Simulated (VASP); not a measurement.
# TaAs (I4_1md) in VASP: relaxation of shape and atoms at fixed volume with PBEsol

Aim: the relaxation of shape and atoms at fixed volume of TaAs with PBEsol.

Program: VASP 6.6.1. These are calculated values, not measurements. Logs are shortened: lines on timing, memory, paths and dates and some standing lists are left out, and cuts for length are marked.

### 1 The cell of the first run

It takes space group I4_1md (No. 109, tetragonal). Conventional cell: a = 3.407 Å, b = 3.407 Å, c = 11.504 Å, α = 90.00°, β = 90.00°, γ = 90.00°. Within 3.5 Å of Ta (site symmetry 2mm) lie 6 As at 2.58 to 2.59 Å and 8 Ta at 3.34 to 3.41 Å. Within 3.5 Å of As (site symmetry 2mm) lie 6 Ta at 2.58 to 2.59 Å and 8 As at 3.34 to 3.41 Å.

### 2 Relaxation of shape and atoms at fixed volume, PBEsol (16.69 Å³/atom)

INCAR reads:

```
SYSTEM = TaAs
PREC     = Accurate       ! precision mode
ENCUT    = 600            ! plane-wave cutoff, eV
EDIFF    = 1E-7           ! SCF threshold, eV
ISMEAR   = -1             ! smearing method
SIGMA    = 0.15           ! smearing width, eV
LREAL    = .FALSE.        ! projectors in reciprocal space
LASPH    = .TRUE.         ! aspherical terms in the spheres
NELM     = 100            ! most SCF steps
ALGO     = Fast           ! electronic algorithm
ISIF     = 4              ! what is computed and relaxed
LWAVE    = .FALSE.        ! write WAVECAR
LCHARG   = .FALSE.        ! write CHGCAR
GGA      = PS             ! functional
IBRION   = 2              ! ionic algorithm
NSW      = 80             ! ionic steps
EDIFFG   = -0.001         ! ionic threshold
```

KPOINTS reads:

```
regular mesh
0
G
  18 18 18
  0 0 0
```

POSCAR reads:

```
TaAs
1.0
   -1.7032775529      1.7032775529      5.7518895486
    1.7032775529     -1.7032775529      5.7518895486
    1.7032775529      1.7032775529     -5.7518895486
Ta As
2 2
Direct
    0.5003116661      1.0003116661      0.5000000000
    0.7503116661      0.7503116661      0.0000000000
    0.0822877539      0.5822877539      0.5000000000
    0.3322877539      0.3322877539      0.0000000000
```

Potentials or basis: VASP PAW PBE potentials, release 64 (Ta_pv, As).

Run with:

```
$ cat potpaw_PBE.64/Ta_pv/POTCAR potpaw_PBE.64/As/POTCAR > POTCAR
$ mpirun -np 1 vasp_std > vasp.out
```

OUTCAR:

```text
SYSTEM = TaAs
   PREC = Accurate
   ENCUT = 600
   EDIFF = 1E-7
   ISMEAR = -1
   LREAL = .FALSE.
   LASPH = .TRUE.
   NELM = 100
   ISIF = 4
   GGA = PS
   IBRION = 2
   NSW = 80
   EDIFFG = -0.001

 ion  position               nearest neighbor table
   1  0.500  0.000  0.500-   4 2.58   4 2.58   3 2.59   3 2.59   3 2.59   3 2.59   2 3.34   2 3.34
                             2 3.34   2 3.34
   2  0.750  0.750  0.000-   3 2.58   3 2.58   4 2.59   4 2.59   4 2.59   4 2.59   1 3.34   1 3.34
                             1 3.34   1 3.34
   3  0.082  0.582  0.500-   2 2.58   2 2.58   1 2.59   1 2.59   1 2.59   1 2.59
   4  0.332  0.332  0.000-   1 2.58   1 2.58   2 2.59   2 2.59   2 2.59   2 2.59

  LATTYP: Found a body centered tetragonal cell.
 ALAT       =     3.4065551058
 C/A-ratio  =     3.3769537671

  Lattice vectors:

 A1 = (  -1.7032775529,   1.7032775529,   5.7518895486)
 A2 = (   1.7032775529,  -1.7032775529,   5.7518895486)
 A3 = (   1.7032775529,   1.7032775529,  -5.7518895486)

Analysis of symmetry for initial positions (statically):
=====================================================================
 Subroutine PRICEL returns:
 Original cell was already a primitive cell.

 Routine SETGRP: Setting up the symmetry group for a
 body centered tetragonal supercell.

 Subroutine GETGRP returns: Found  8 space group operations
 (whereof  4 operations were pure point group operations)
 out of a pool of 16 trial point group operations.

The static configuration has the point symmetry C_2v.
 The point group associated with its full space group is C_4v.

Analysis of symmetry for dynamics (positions and initial velocities):
=====================================================================
 Subroutine PRICEL returns:
 Original cell was already a primitive cell.

 Routine SETGRP: Setting up the symmetry group for a
 body centered tetragonal supercell.

 Subroutine GETGRP returns: Found  8 space group operations
 (whereof  4 operations were pure point group operations)
 out of a pool of 16 trial point group operations.

The dynamic configuration has the point symmetry C_2v.
 The point group associated with its full space group is C_4v.

 Subroutine INISYM returns: Found  8 space group operations
 (whereof  4 operations are pure point group operations),
 and found     1 'primitive' translations

----------------------------------------------------------------------------------------

                                     Primitive cell

  volume of cell :      66.7485

  direct lattice vectors                    reciprocal lattice vectors
    -1.703277553  1.703277553  5.751889549     0.000000000  0.293551688  0.086927956
     1.703277553 -1.703277553  5.751889549     0.293551688  0.000000000  0.086927956
     1.703277553  1.703277553 -5.751889549     0.293551688  0.293551688  0.000000000

  length of vectors
     6.235907490  6.235907490  6.235907490     0.306152026  0.306152026  0.415144778

  position of ions in fractional coordinates (direct lattice)
     0.500311666  0.000311666  0.500000000
     0.750311666  0.750311666  0.000000000
     0.082287754  0.582287754  0.500000000
     0.332287754  0.332287754  0.000000000

  ion indices of the primitive-cell ions
   primitive index   ion index
                 1           1
                 2           2
                 3           3
                 4           4

----------------------------------------------------------------------------------------

 KPOINTS: regular mesh

Automatic generation of k-mesh.
 Grid dimensions read from file:
 generate k-points for:   18   18   18

 Generating k-lattice:

  Cartesian coordinates                     Fractional coordinates (reciprocal lattice)
     0.000000000  0.016308427  0.004829331     0.055555556  0.000000000  0.000000000
     0.016308427  0.000000000  0.004829331     0.000000000  0.055555556  0.000000000
     0.016308427  0.016308427  0.000000000     0.000000000  0.000000000  0.055555556

  Length of vectors
     0.017008446  0.017008446  0.023063599

  Shift w.r.t. Gamma in fractional coordinates (k-lattice)
     0.000000000  0.000000000  0.000000000

 Subroutine IBZKPT returns following result:
 ===========================================

 Found    480 irreducible k-points:

 Following reciprocal coordinates:
            Coordinates               Weight
  0.000000  0.000000  0.000000      1.000000
  0.055556 -0.000000  0.000000      8.000000
  0.111111 -0.000000  0.000000      8.000000
  0.166667  0.000000  0.000000      8.000000
  0.222222  0.000000 -0.000000      8.000000
  0.277778  0.000000  0.000000      8.000000
[... 16 lines left out ...]
 -0.277778  0.055556  0.000000     16.000000
 -0.222222  0.055556  0.000000     16.000000
 [... further k-points ...]
   k-points           NKPTS =    480   k-points in BZ     NKDIM =    480   number of bands    NBANDS=     20
   number of dos      NEDOS =    301   number of ions     NIONS =      4
   total plane-waves  NPLWV = 125000
   dimension x,y,z NGX =    50 NGY =   50 NGZ =   50
   dimension x,y,z NGXF=   100 NGYF=  100 NGZF=  100
   ions per type =               2   2
   NGX,Y,Z   is equivalent  to a cutoff of  13.33, 13.33, 13.33 a.u.
   NGXF,Y,Z  is equivalent  to a cutoff of  26.66, 26.66, 26.66 a.u.
 SYSTEM =  TaAs
   PREC   = accura    normal or accurate (medium, high low for compatibility)
   ISTART =      0    job   : 0-new  1-cont  2-samecut
   ICHARG =      2    charge: 1-file 2-atom 10-const
   ISPIN  =      1    spin polarized calculation?
   LNONCOLLINEAR =      F non collinear calculations
   LSORBIT =      F    spin-orbit coupling
   LASPH  =      T    aspherical Exc in radial PAW
   ENCUT  =  600.0 eV  44.10 Ry    6.64 a.u.  12.45 12.45 12.45*2*pi/ulx,y,z
   NELM   =    100;   NELMIN=  2; NELMDL= -5     # of ELM steps
   EDIFF  = 0.1E-06   stopping-criterion for ELM
   LREAL  =      F    real-space projection
   EDIFFG = -.1E-02   stopping-criterion for IOM
   NSW    =     80    number of steps for IOM
   IBRION =      2    ionic relax: 0-MD 1-quasi-New 2-CG
   NFREE  =      1    steps in history (QN), initial steepest desc. (CG)
   ISIF   =      4    stress and relaxation
   ISYM   =      2    0-nonsym 1-usesym 2-fastsym
   POTIM  = 0.5000    time-step for ionic-motion
   TEBEG  =    0.0;   TEEND  =   0.0 temperature during run
   PSTRESS=    0.0 pullay stress
   NELECT =      32.0000    total number of electrons
   NUPDOWN=      -1.0000    fix difference up-down
   EMIN   =  10.00;   EMAX   =-10.00  energy-range for DOS
   EFERMI =   0.00;   METHOD = LEGACY
   ISMEAR =    -1;   SIGMA  =   0.15  broadening in eV -4-tet -1-fermi 0-gaus
   EFERMI_NEDOS =   21; number of points for ismear=-14 and -15
   IALGO  =     68    algorithm
   IMIX   =      4    mixing-type and parameters
     AMIX     =   0.40;   BMIX     =  1.00
     AMIX_MAG =   1.60;   BMIX_MAG =  1.00
  volume/ion in A,a.u.               =      16.69       112.61
  Fermi-wavevector in a.u.,A,eV,Ry     =   1.281281  2.421270 22.336424  1.641681
  Thomas-Fermi vector in A             =   2.413660
   LORBIT       =      0    0 simple, 1 ext, 2 COOP (PROOUT), +10 PAW based schemes
   GGA     = PS    functional components
   LHFCALC =     F    Hartree Fock is set to
   AEXX    =    0.0000 exact exchange contribution
   IVDW    =     0    specifies the selected vdW correction
   LEPSILON=     F    determine dielectric tensor
   LRPA    =     F    only Hartree local field effects (RPA)
 conjugate gradient relaxation of ions
 non-spin polarized calculation
 RMM-DIIS sequential band-by-band and
  energy-cutoff  :      600.00
  volume of cell :       66.75
 maximum number of plane-waves:      2255
 NGX is ok and might be reduce to    50

--------------------------------------- Ionic step        1  -------------------------------------------

 number of electron      32.0000001 magnetization

 Free energy of the ion-electron system (eV)
  ---------------------------------------------------
  ext. energy  EPLUGINS =         0.00000000
  ---------------------------------------------------
  free energy    TOTEN  =       -37.72865657 eV

  energy without entropy =      -37.67361454  energy(sigma->0) =      -37.70113556

------------------------ aborting loop because EDIFF is reached ----------------------------------------

  FORCE on cell =-STRESS in cart. coord.  units (eV):
  Direction    XX          YY          ZZ          XY          YZ          ZX
  --------------------------------------------------------------------------------------
  -------------------------------------------------------------------------------------
  Total        2.1075845      2.1075845      1.8050304      0.0000000      0.0000000      0.0000000
  in kB       50.5887805     50.5887805     43.3265116      0.0000000      0.0000000      0.0000000
  external PRESSURE =      48.1680242 kB  Pullay stress =       0.0000000 kB
[... 213 lines left out ...]
  energy  without entropy=      -37.6740387186  energy(sigma->0) =      -37.70163216

--------------------------------------- Ionic step        7  -------------------------------------------

 number of electron      32.0000000 magnetization

 Free energy of the ion-electron system (eV)
  ---------------------------------------------------
  ext. energy  EPLUGINS =         0.00000000
  ---------------------------------------------------
  free energy    TOTEN  =       -37.72922604 eV

  energy without entropy =      -37.67404231  energy(sigma->0) =      -37.70163418

 E-fermi :   7.1768     XC(G=0): -12.2162

 val. band max:        7.1686748238   @ k =  -0.1111   0.5000   0.1111
 cond. band min:       7.1937570472   @ k =  -0.2222   0.2778   0.2222
 fundamental gap:      0.0250822234
 Fermi energy:         7.1767961762

 k-point     1 :       0.0000    0.0000    0.0000
  band No.  band energies     occupation
      1     -27.6169      2.00000
      2     -27.5557      2.00000
      3     -27.5557      2.00000
      4     -27.3919      2.00000
      5     -27.3919      2.00000
      6     -27.3216      2.00000
[... 12 lines left out ...]
     19       9.7350      0.00000
[... 513 lines left out ...]
      4     -27.4619      2.00000
      5     -27.3885      2.00000
      6     -27.3308      2.00000
[... 12 lines left out ...]
     19       9.0107      0.00001
     20       9.8463      0.00000

 [... further k-points ...]

------------------------ aborting loop because EDIFF is reached ----------------------------------------

  FORCE on cell =-STRESS in cart. coord.  units (eV):
  Direction    XX          YY          ZZ          XY          YZ          ZX
  --------------------------------------------------------------------------------------
  -------------------------------------------------------------------------------------
  Total        1.9582582      1.9582582      1.9600994      0.0000000      0.0000000      0.0000000
  in kB       47.0044711     47.0044711     47.0486650      0.0000000      0.0000000      0.0000000
  external PRESSURE =      47.0192024 kB  Pullay stress =       0.0000000 kB
[... 19 lines left out ...]
  FREE ENERGIE OF THE ION-ELECTRON SYSTEM (eV)
  ---------------------------------------------------
  free  energy   TOTEN  =       -37.7292260389 eV

  energy  without entropy=      -37.6740423148  energy(sigma->0) =      -37.70163418

 reached required accuracy - stopping structural energy minimisation
```

Wall time 2.7 h (1 thread of Oxide Virtual Turin-like, shared host); peak memory 0.93 GiB.

What came out:

```yaml
Free_energy: -37.7292 eV
Energy_gained_by_relaxing: 0.1 meV/atom
Ionic_steps: 7
Pressure_after_relaxing: 4.7 GPa
Band_gap_on_the_k_mesh: zero (bands 16 and 17 overlap by 0.04 eV)
```

The path:
| step | energy change (eV) | largest force (eV/Å) | pressure (GPa) | volume (Å³) |
| --- | --- | --- | --- | --- |
| 1 | 0.0000 | 0.0165 | 4.82 | 66.75 |
| 2 | -0.0005 | 0.0260 | 4.74 | 66.75 |
| 3 | -0.0005 | 0.0290 | 4.71 | 66.75 |
| 4 | -0.0006 | 0.0115 | 4.70 | 66.75 |
| 5 | -0.0006 | 0.0010 | 4.70 | 66.75 |
| 6 | -0.0006 | 0.0003 | 4.70 | 66.75 |
| 7 | -0.0006 | 0.0002 | 4.70 | 66.75 |

Final structure:
```yaml
crystal:
  lattice:
    - [-1.70610, 1.70610, 5.73287]
    - [1.70610, -1.70610, 5.73287]
    - [1.70610, 1.70610, -5.73287]
  atoms:
    - { symbol: Ta, position: [0.50051, 0.00051, 0.50000] }
    - { symbol: Ta, position: [0.75051, 0.75051, 0.00000] }
    - { symbol: As, position: [0.08209, 0.58209, 0.50000] }
    - { symbol: As, position: [0.33209, 0.33209, 0.00000] }
```

Caveat: the PAW data sets were made with another functional, which shifts forces and pressure a little; spin-orbit coupling is left out, which moves the levels of the heavy elements.

The gap in the log of VASP goes by the Fermi energy; the results here count the filled bands.